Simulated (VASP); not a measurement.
Here is a VASP 6.6.1 calculation.

INCAR

```
SYSTEM = Ni
PREC = Accurate ; ENCUT = 520
EDIFF = 1E-6 ; ISMEAR = 0
SIGMA = 0.05 ; LREAL = .False.
LASPH = .True. ; NELM = 80
ALGO = Normal ; ISIF = 2
LWAVE = .False. ; LCHARG = .False.
GGA = PE ; NBANDS = 17
```

Contents of KPOINTS:

```
regular mesh
0
Gamma
  20 20 10
  0 0 0
```

The input POSCAR:

```
Ni
1.0
    2.4835117988      0.0000000000      0.0000000000
   -1.2417558994      2.1507843084      0.0000000000
    0.0000000000      0.0000000000      4.0896851390
Ni
2
Direct
    0.3333333333      0.6666666667      0.7500000000
    0.6666666667      0.3333333333      0.2500000000
```

Potentials or basis: VASP PAW PBE potentials, release 64 (Ni).

The run is started by

```bash
$ cat potpaw_PBE.64/Ni/POTCAR > POTCAR
$ mpirun -np 1 vasp_std > vasp.out
```

(1) Predict the band gap on the k mesh.

(2) Estimate the pressure.

Answers

(1) zero (band 10 reaches 9.25 eV, above the bottom of band 11 at 8.72 eV).

(2) -1.1 GPa.

Caveat: the run has no spin polarisation.

Cost: the PBE single point behind this (2 atoms in its input) took 44 s of wall time on one MPI rank of Intel Xeon Platinum 8488C (Sapphire Rapids). The host was shared with other jobs, which can slow a run.
